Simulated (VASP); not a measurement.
Write the native input for VASP 6.6.1 that does the following.

```
Task                   : single point
Functional             : PBE
Potentials or basis    : VASP PAW PBE potentials, release 64 (Si, O)
Cutoff                 : 520 eV
k mesh                 : 2 × 2 × 1, shifted
Occupations            : fermi-dirac, width 0.0259 eV
Spin                   : no spin polarisation
Dipole correction      : no
Further INCAR settings : LREAL = Auto; ALGO = Normal; EDIFF = 1e-06; NBANDS = 82
```

The structure of SiO2 lies in POSCAR:

```
SiO2
1.0
    6.6451950459      0.0000000000      0.0000000000
    0.0000000000      6.6451950459      0.0000000000
    0.0000000000      0.0000000000      8.2963837981
Si O
8 16
Direct
    0.5006236803      0.8680395323      0.4671767959
    0.5725491838      0.8458970672      0.9644673143
    0.7989560823      0.6392024569      0.6551059030
    0.2767653902      0.5647330100      0.6555504341
    0.8037806209      0.5392630277      0.1480361842
    0.5050869052      0.3310462650      0.9616315004
    0.2732380295      0.6392999710      0.1525018648
    0.5673645354      0.3412131599      0.4579952052
    0.6883408190      0.7592987061      0.8033708616
    0.7166563159      0.4113403717      0.6030761259
    0.7065026636      0.7606815097      0.1265147594
    0.5400490091      0.0839972335      0.9374178183
    0.7408548532      0.4046371824      0.9827414206
    0.6876496429      0.3992361370      0.2904329234
    0.3361628943      0.4496305946      0.4926986383
    0.3443157024      0.7964693231      0.6216809788
    0.3377020516      0.7602809195      0.9965367082
    0.3891127322      0.7783425414      0.3014772533
    0.3756187716      0.4372100412      0.8086791985
    0.0397088420      0.5884683554      0.1776487245
    0.5246520194      0.1065186191      0.4657736544
    0.7269742975      0.7661818750      0.4914144643
    0.3732561622      0.4161262357      0.1146979242
    0.0350823412      0.5885089863      0.6967082455
```

This cell differs from its parent crystal: dynamics (nvt langevin) at 300 K, volume x 1.03, from the last frame before.

The input as run:

INCAR

```
PREC = Accurate
ENCUT = 520
EDIFF = 1E-6
ISMEAR = -1
SIGMA = 0.0259
LREAL = Auto
LASPH = T
NELM = 100
ALGO = Normal
ISIF = 2
LWAVE = F
LCHARG = F
GGA = PE
NBANDS = 82
```

KPOINTS

```
Automatic mesh
0
Gamma
  2 2 1
  0.5 0.5 0
```

Potentials or basis: VASP PAW PBE potentials, release 64 (Si, O).

The run is started by

```sh
$ cat potpaw_PBE.64/Si/POTCAR potpaw_PBE.64/O/POTCAR > POTCAR
$ mpirun -np 1 vasp_std > vasp.out
```

It gave:

```json
{
  "Pressure": "-2.7 GPa",
  "Largest force": "2.786 eV/Å",
  "Band gap on the k mesh": "5.47 eV (least direct gap 5.48 eV)"
}
```

Caveat: the k points lie up to 0.76 Å⁻¹ apart; the atoms stand as in a frame of molecular dynamics; a shifted mesh leaves out Γ, where band edges can lie; forces of over 1 eV/Å act on the atoms, so gaps and moduli don't describe the material at rest.

Run time: 100 s on 1 thread of Intel Xeon 8259CL (shared host), peak memory 0.36 GiB.
